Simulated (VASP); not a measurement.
A run of VASP 6.6.1 is set up as follows.

INCAR

```
PREC = Accurate ; ENCUT = 520
EDIFF = 1E-6 ; ISMEAR = 0
SIGMA = 0.04 ; LREAL = F
LASPH = T ; NELM = 120
ALGO = Normal ; ISIF = 2
LWAVE = F ; LCHARG = F
LDIPOL = T ; IDIPOL = 3
DIPOL = 0.5 0.5 0.514 ; GGA = PE
IVDW = 13 ; NBANDS = 28
GGA_COMPAT = F ; NELMDL = -8
```

KPOINTS

```
regular mesh
0
Gamma
  12 12 1
```

Contents of POSCAR:

```
TaGaS2N
1.0
    3.2593666349      0.0000000000      0.0000000000
   -1.6296833174      2.8226943061      0.0000000000
    0.0000000000      0.0000000000     21.3200000000
S Ta Ga N
2 1 1 1
Direct
    0.6666666667      0.3333333333      0.3553284600
    0.6666666667      0.3333333333      0.5039094777
    0.3333333333      0.6666666667      0.4296891840
    0.3333333333      0.6666666667      0.6400694074
    0.0000000000      0.0000000000      0.6422980301
```

Potentials or basis: VASP PAW PBE potentials, release 64 (S, Ta_pv, Ga_d, N).

The run is started by

```console
$ cat potpaw_PBE.64/S/POTCAR potpaw_PBE.64/Ta_pv/POTCAR potpaw_PBE.64/Ga_d/POTCAR potpaw_PBE.64/N/POTCAR > POTCAR
$ mpirun -np 1 vasp_std > vasp.out
```

What does it give for the dispersion energy per atom?

-0.272 eV.

Estimate the band gap on the k mesh.

zero (an odd number of electrons rules out a gap without spin polarisation).

Predict the largest force.

0.009 eV/Å.

Forces on the atoms (eV/Å):
```
S    0.000  0.000 -0.005
S    0.000  0.000  0.001
Ta   0.000  0.000 -0.001
Ga   0.000  0.000  0.009
N    0.000  0.000 -0.004
```

Caveat: spin-orbit coupling is left out, which moves the levels of the heavy elements; an odd number of electrons without spin polarisation forces a metal; a magnetic or distorted state may lie lower.

Cost: the PBE+D4 single point behind this (5 atoms in its input) took 3.9 min (wall time) on one MPI rank of Intel Xeon 8481C. The host was shared with other jobs, which can slow a run.
